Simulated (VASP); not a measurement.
# BaCaF2 (P1) in VASP: single point with PBE

Aim: the single point of BaCaF2 with PBE.

Everything below comes from runs of VASP 6.6.1. Logs are shortened: lines on timing, memory, paths and dates and some standing lists are left out, and cuts for length are marked.

**1. The cell of the first run**

The typed cell holds 4 atoms: a = 4.878 Å, b = 4.892 Å, c = 4.911 Å, α = 59.72°, β = 59.86°, γ = 60.00°.

**2. Single point, PBE**

Input file INCAR:

```
SYSTEM = BaCaF2
PREC = Accurate
ENCUT = 520
EDIFF = 1E-6
ISMEAR = 1
SIGMA = 0.15
LREAL = .FALSE.
LASPH = .TRUE.
NELM = 120
ALGO = Normal
ISIF = 2
LWAVE = .FALSE.
LCHARG = .FALSE.
GGA = PE
NBANDS = 25
GGA_COMPAT = .FALSE.
```

Input file KPOINTS:

```
regular mesh
0
G
  4 4 4
  0 0 0
```

Input file POSCAR:

```
BaCaF2
1.0
    0.0120990000      3.4561110000      3.4423290000
    3.4721980000      0.0081060000      3.4463210000
    3.4785200000      3.4664240000      0.0017840000
Ba F Ca
1 2 1
Direct
   -0.0030347774      0.0019414205      0.0195875607
    0.2441176236      0.2812878275      0.2414114017
    0.8058482990      0.6943363123      0.7478792379
    0.5560730785      0.4718408068      0.5205349879
```

Potentials or basis: VASP PAW PBE potentials, release 64 (Ba_sv, F, Ca_sv).

The run is started by

```
$ cat potpaw_PBE.64/Ba_sv/POTCAR potpaw_PBE.64/F/POTCAR potpaw_PBE.64/Ca_sv/POTCAR > POTCAR
$ mpirun -np 1 vasp_std > vasp.out
```

OUTCAR:

```text
SYSTEM = BaCaF2
   PREC = Accurate
   ENCUT = 520
   EDIFF = 1E-6
   ISMEAR = 1
   LREAL = .FALSE.
   LASPH = .TRUE.
   NELM = 120
   ISIF = 2
   GGA = PE

 ion  position               nearest neighbor table
   1  0.997  0.002  0.020-   3 2.77   2 2.87   3 2.92   2 3.00   2 3.00   3 3.10   2 3.11   3 3.23
                             4 3.25   4 3.35   4 3.38   4 3.55   4 3.58   4 3.67
   2  0.244  0.281  0.241-   1 2.87   1 3.00   1 3.00   1 3.11
   3  0.806  0.694  0.748-   1 2.77   1 2.92   1 3.10   1 3.23
   4  0.556  0.472  0.521-   1 3.25   1 3.35   1 3.38   1 3.55   1 3.58   1 3.67

  LATTYP: Found a triclinic cell.
 ALAT       =     4.8921726353
 B/A-ratio  =     1.4077321652
 C/A-ratio  =     1.0038126485
 COS(alpha) =     0.0007312546
 COS(beta)  =     0.5041647298
 COS(gamma) =     0.7050506795

  Lattice vectors:

 A1 = (  -3.4721980000,  -0.0081060000,  -3.4463210000)
 A2 = (  -0.0057770000,   0.0022070000,  -6.8868660000)
 A3 = (  -3.4785200000,  -3.4664240000,  -0.0017840000)

Analysis of symmetry for initial positions (statically):
=====================================================================
 Subroutine PRICEL returns:
 Original cell was already a primitive cell.

 Routine SETGRP: Setting up the symmetry group for a
 triclinic supercell.

 Subroutine GETGRP returns: Found  1 space group operations
 (whereof  1 operations were pure point group operations)
 out of a pool of  2 trial point group operations.

The static configuration has the point symmetry C_1 .

Analysis of symmetry for dynamics (positions and initial velocities):
=====================================================================
 Subroutine PRICEL returns:
 Original cell was already a primitive cell.

 Routine SETGRP: Setting up the symmetry group for a
 triclinic supercell.

 Subroutine GETGRP returns: Found  1 space group operations
 (whereof  1 operations were pure point group operations)
 out of a pool of  2 trial point group operations.

The dynamic configuration has the point symmetry C_1 .

 Subroutine INISYM returns: Found  1 space group operations
 (whereof  1 operations are pure point group operations),
 and found     1 'primitive' translations

----------------------------------------------------------------------------------------

                                     Primitive cell

  volume of cell :      82.6014

  direct lattice vectors                    reciprocal lattice vectors
     0.012099000  3.456111000  3.442329000    -0.144626974  0.145056830  0.145371734
     3.472198000  0.008106000  3.446321000     0.144384978 -0.144963449  0.145036357
     3.478520000  3.466424000  0.001784000     0.143859058  0.144195449 -0.145278394

  length of vectors
     4.877958443  4.892172635  4.910824770     0.251179988  0.250792680  0.250187066

  position of ions in fractional coordinates (direct lattice)
     0.996965223  0.001941421  0.019587561
     0.244117624  0.281287828  0.241411402
     0.805848299  0.694336312  0.747879238
     0.556073078  0.471840807  0.520534988

  ion indices of the primitive-cell ions
   primitive index   ion index
                 1           1
                 2           2
                 3           3
                 4           4

----------------------------------------------------------------------------------------

 KPOINTS: regular mesh

Automatic generation of k-mesh.
 Grid dimensions read from file:
 generate k-points for:    4    4    4

 Generating k-lattice:

  Cartesian coordinates                     Fractional coordinates (reciprocal lattice)
    -0.036156743  0.036264208  0.036342933     0.250000000  0.000000000  0.000000000
     0.036096245 -0.036240862  0.036259089    -0.000000000  0.250000000  0.000000000
     0.035964764  0.036048862 -0.036319599     0.000000000  0.000000000  0.250000000

  Length of vectors
     0.062794997  0.062698170  0.062546767

  Shift w.r.t. Gamma in fractional coordinates (k-lattice)
     0.000000000  0.000000000  0.000000000

 Subroutine IBZKPT returns following result:
 ===========================================

 Found     36 irreducible k-points:

 Following reciprocal coordinates:
            Coordinates               Weight
  0.000000  0.000000  0.000000      1.000000
  0.250000 -0.000000 -0.000000      2.000000
  0.500000 -0.000000 -0.000000      1.000000
  0.000000  0.250000  0.000000      2.000000
  0.250000  0.250000  0.000000      2.000000
  0.500000  0.250000 -0.000000      2.000000
[... 16 lines left out ...]
  0.000000 -0.250000  0.250000      2.000000
  0.250000 -0.250000  0.250000      2.000000
 [... further k-points ...]
   k-points           NKPTS =     36   k-points in BZ     NKDIM =     36   number of bands    NBANDS=     25
   number of dos      NEDOS =    301   number of ions     NIONS =      4
   total plane-waves  NPLWV =  51840
   dimension x,y,z NGX =    36 NGY =   36 NGZ =   40
   dimension x,y,z NGXF=    72 NGYF=   72 NGZF=   80
   ions per type =               1   2   1
   NGX,Y,Z   is equivalent  to a cutoff of  12.27, 12.23, 13.54 a.u.
   NGXF,Y,Z  is equivalent  to a cutoff of  24.54, 24.47, 27.08 a.u.
 SYSTEM =  BaCaF2
   PREC   = accura    normal or accurate (medium, high low for compatibility)
   ISTART =      0    job   : 0-new  1-cont  2-samecut
   ICHARG =      2    charge: 1-file 2-atom 10-const
   ISPIN  =      1    spin polarized calculation?
   LNONCOLLINEAR =      F non collinear calculations
   LSORBIT =      F    spin-orbit coupling
   LASPH  =      T    aspherical Exc in radial PAW
   ENCUT  =  520.0 eV  38.22 Ry    6.18 a.u.   9.07  9.10  9.13*2*pi/ulx,y,z
   NELM   =    120;   NELMIN=  2; NELMDL= -5     # of ELM steps
   EDIFF  = 0.1E-05   stopping-criterion for ELM
   LREAL  =      F    real-space projection
   EDIFFG = 0.1E-04   stopping-criterion for IOM
   NSW    =      0    number of steps for IOM
   IBRION =     -1    ionic relax: 0-MD 1-quasi-New 2-CG
   NFREE  =      0    steps in history (QN), initial steepest desc. (CG)
   ISIF   =      2    stress and relaxation
   ISYM   =      2    0-nonsym 1-usesym 2-fastsym
   POTIM  = 0.5000    time-step for ionic-motion
   TEBEG  =    0.0;   TEEND  =   0.0 temperature during run
   PSTRESS=    0.0 pullay stress
   NELECT =      34.0000    total number of electrons
   NUPDOWN=      -1.0000    fix difference up-down
   EMIN   =  10.00;   EMAX   =-10.00  energy-range for DOS
   EFERMI =   0.00;   METHOD = LEGACY
   ISMEAR =     1;   SIGMA  =   0.15  broadening in eV -4-tet -1-fermi 0-gaus
   EFERMI_NEDOS =   21; number of points for ismear=-14 and -15
   IALGO  =     38    algorithm
   IMIX   =      4    mixing-type and parameters
     AMIX     =   0.40;   BMIX     =  1.00
     AMIX_MAG =   1.60;   BMIX_MAG =  1.00
  volume/ion in A,a.u.               =      20.65       139.36
  Fermi-wavevector in a.u.,A,eV,Ry     =   1.217789  2.301287 20.177567  1.483009
  Thomas-Fermi vector in A             =   2.353097
   LORBIT       =      0    0 simple, 1 ext, 2 COOP (PROOUT), +10 PAW based schemes
   GGA     = PE    functional components
   LHFCALC =     F    Hartree Fock is set to
   AEXX    =    0.0000 exact exchange contribution
   IVDW    =     0    specifies the selected vdW correction
   LEPSILON=     F    determine dielectric tensor
   LRPA    =     F    only Hartree local field effects (RPA)
 non-spin polarized calculation
 Methfessel and Paxton  Order N= 1 SIGMA  =   0.15
  energy-cutoff  :      520.00
  volume of cell :       82.60
 maximum number of plane-waves:      2234
   NGX = 19   NGY = 19   NGZ = 19

 number of electron      34.0000000 magnetization

 Free energy of the ion-electron system (eV)
  ---------------------------------------------------
  ext. energy  EPLUGINS =         0.00000000
  ---------------------------------------------------
  free energy    TOTEN  =       -15.30649912 eV

  energy without entropy =      -15.29783334  energy(sigma->0) =      -15.30361052

 E-fermi :   4.7834     XC(G=0):  -9.3366

 val. band max:        4.7833374672   @ k =   0.2500   0.0000   0.5000
 cond. band min:       4.7886520450   @ k =   0.2500   0.2500   0.2500
 fundamental gap:      0.0053145778
 Fermi energy:         4.7834452884

 k-point     1 :       0.0000    0.0000    0.0000
  band No.  band energies     occupation
      1     -38.0876      2.00000
      2     -24.4886      2.00000
      3     -20.2667      2.00000
      4     -20.1901      2.00000
      5     -19.1496      2.00000
      6     -19.1338      2.00000
[... 17 lines left out ...]
     24       9.3328      0.00000
     25       9.5574      0.00000

 k-point     2 :       0.2500   -0.0000   -0.0000
  band No.  band energies     occupation
      1     -38.0871      2.00000
      2     -24.4744      2.00000
      3     -20.3043      2.00000
      4     -20.2157      2.00000
      5     -19.1503      2.00000
      6     -19.1093      2.00000
[... 17 lines left out ...]
     24       8.3554      0.00000
     25       8.5240      0.00000

 k-point     3 :       0.5000   -0.0000   -0.0000
  band No.  band energies     occupation
      1     -38.0866      2.00000
      2     -24.4598      2.00000
      3     -20.3296      2.00000
      4     -20.2574      2.00000
      5     -19.1478      2.00000
      6     -19.1101      2.00000
[... 17 lines left out ...]
     24       6.9425     -0.00000
     25       7.2111     -0.00000

 k-point     4 :       0.0000    0.2500    0.0000
  band No.  band energies     occupation
      1     -38.0871      2.00000
      2     -24.4666      2.00000
      3     -20.3097      2.00000
      4     -20.2153      2.00000
      5     -19.1499      2.00000
      6     -19.1347      2.00000
[... 17 lines left out ...]
     24       8.1685      0.00000
     25       8.5467      0.00000

 k-point     5 :       0.2500    0.2500    0.0000
  band No.  band energies     occupation
      1     -38.0869      2.00000
      2     -24.4632      2.00000
      3     -20.3321      2.00000
      4     -20.2186      2.00000
      5     -19.1537      2.00000
      6     -19.1154      2.00000
[... 17 lines left out ...]
     24       8.6528      0.00000
     25       8.8636      0.00000

 k-point     6 :       0.5000    0.2500   -0.0000
  band No.  band energies     occupation
      1     -38.0864      2.00000
      2     -24.4464      2.00000
      3     -20.3643      2.00000
      4     -20.2579      2.00000
      5     -19.1521      2.00000
      6     -19.1050      2.00000
[... 17 lines left out ...]
     24       8.0506      0.00000
     25       8.3197      0.00000
[... 393 lines left out ...]
 k-point    21 :       0.5000    0.5000    0.2500
  band No.  band energies     occupation
      1     -38.0864      2.00000
      2     -24.4451      2.00000
      3     -20.3553      2.00000
      4     -20.2665      2.00000
      5     -19.1356      2.00000
      6     -19.1136      2.00000
[... 17 lines left out ...]
     24       7.9249      0.00000
     25       8.6703      0.00000

 k-point    22 :      -0.2500    0.5000    0.2500
  band No.  band energies     occupation
      1     -38.0863      2.00000
      2     -24.4365      2.00000
      3     -20.3607      2.00000
      4     -20.2910      2.00000
      5     -19.1396      2.00000
      6     -19.0925      2.00000
[... 17 lines left out ...]
     24       7.9966      0.00000
     25       8.1861      0.00000

 k-point    23 :       0.0000   -0.2500    0.2500
  band No.  band energies     occupation
      1     -38.0866      2.00000
      2     -24.4478      2.00000
      3     -20.3381      2.00000
      4     -20.2611      2.00000
      5     -19.1456      2.00000
      6     -19.1069      2.00000
[... 17 lines left out ...]
     24       7.2959     -0.00000
     25       8.1646      0.00000

 k-point    24 :       0.2500   -0.2500    0.2500
  band No.  band energies     occupation
      1     -38.0865      2.00000
      2     -24.4391      2.00000
      3     -20.3627      2.00000
      4     -20.2567      2.00000
      5     -19.1470      2.00000
      6     -19.1151      2.00000
[... 17 lines left out ...]
     24       7.8031      0.00000
     25       8.3547      0.00000

 [... further k-points ...]

------------------------ aborting loop because EDIFF is reached ----------------------------------------

  FORCE on cell =-STRESS in cart. coord.  units (eV):
  Direction    XX          YY          ZZ          XY          YZ          ZX
  --------------------------------------------------------------------------------------
  -------------------------------------------------------------------------------------
  Total        1.4054022      1.5545734      0.8438468     -0.2771868     -0.9524009      0.8083215
  in kB       27.2598603     30.1532574     16.3676606     -5.3764500    -18.4732281     15.6785944
  external PRESSURE =      24.5935928 kB  Pullay stress =       0.0000000 kB

 VOLUME and BASIS-vectors are now :
 -----------------------------------------------------------------------------
  energy-cutoff  :      520.00
  volume of cell :       82.60
      direct lattice vectors                 reciprocal lattice vectors
     0.012099000  3.456111000  3.442329000    -0.144626974  0.145056830  0.145371734
     3.472198000  0.008106000  3.446321000     0.144384978 -0.144963449  0.145036357
     3.478520000  3.466424000  0.001784000     0.143859058  0.144195449 -0.145278394

 POSITION                                       TOTAL-FORCE (eV/Angst)
 -----------------------------------------------------------------------------------
      0.08694      3.51354      3.43861        -0.411219      0.612239      0.255070
      1.81940      1.68281      1.81017         0.439075     -0.487453     -0.038364
      5.02214      5.38320      5.16823        -0.364762      0.109506     -0.086846
      3.45574      3.73007      3.54123         0.336907     -0.234292     -0.129859
 -----------------------------------------------------------------------------------
    total drift:                                0.000314     -0.000263      0.000188

  FREE ENERGIE OF THE ION-ELECTRON SYSTEM (eV)
  ---------------------------------------------------
  free  energy   TOTEN  =       -15.3064991153 eV

  energy  without entropy=      -15.2978333403  energy(sigma->0) =      -15.30361052
```

Run time: 93 s. Hardware: 1 thread of Intel Xeon (Emerald Rapids), shared host; peak memory 0.26 GiB.

What came out:

| Item | Value |
| --- | --- |
| Free energy | -15.3065 eV |
| Pressure | 2.5 GPa |
| Largest force | 0.780 eV/Å |
| Band gap on the k mesh | zero (bands 17 and 18 overlap by 1.39 eV) |

Forces on the atoms (eV/Å):
```
Ba  -0.411  0.612  0.255
F    0.439 -0.487 -0.038
F   -0.365  0.110 -0.087
Ca   0.337 -0.234 -0.130
```

Stress tensor (GPa, compression positive):
```
 2.73 -0.54  1.57
-0.54  3.02 -1.85
 1.57 -1.85  1.64
```

Levels at points of the mesh, in eV from the Fermi level:
| k point | band 13 | band 14 | band 15 | band 16 | band 17 | band 18 | band 19 | band 20 | band 21 | band 22 |
| --- | --- | --- | --- | --- | --- | --- | --- | --- | --- | --- |
| (0.00, 0.00, 0.00) | -7.30 | -6.45 | -6.36 | -6.26 | -1.83 | -0.54 | -0.52 | 1.50 | 1.54 | 1.70 |
| (0.50, 0.00, 0.00) | -6.83 | -6.73 | -6.46 | -6.42 | 0.85 | 0.99 | 1.35 | 1.41 | 1.79 | 1.89 |
| (0.00, 0.50, 0.00) | -6.77 | -6.75 | -6.67 | -6.55 | 0.38 | 0.98 | 1.22 | 1.44 | 1.78 | 1.84 |
| (0.50, 0.50, 0.00) | -6.70 | -6.60 | -6.45 | -6.33 | -0.38 | -0.09 | 0.19 | 1.03 | 2.28 | 2.42 |
| (0.00, 0.00, 0.50) | -6.81 | -6.70 | -6.57 | -6.50 | 0.66 | 1.02 | 1.10 | 1.45 | 1.74 | 1.79 |
| (0.50, 0.00, 0.50) | -6.70 | -6.56 | -6.48 | -6.32 | -0.52 | -0.01 | 0.18 | 1.11 | 2.29 | 2.45 |
| (0.00, 0.50, 0.50) | -6.66 | -6.58 | -6.51 | -6.30 | -0.58 | 0.04 | 0.17 | 1.11 | 2.19 | 2.43 |
| (0.50, 0.50, 0.50) | -6.78 | -6.71 | -6.57 | -6.48 | 0.62 | 0.91 | 1.31 | 1.52 | 1.75 | 1.86 |

Caveat: the k points lie up to 0.39 Å⁻¹ apart, too coarse for converged energies and pressures of a metal; spin-orbit coupling is left out, which moves the levels of the heavy elements.
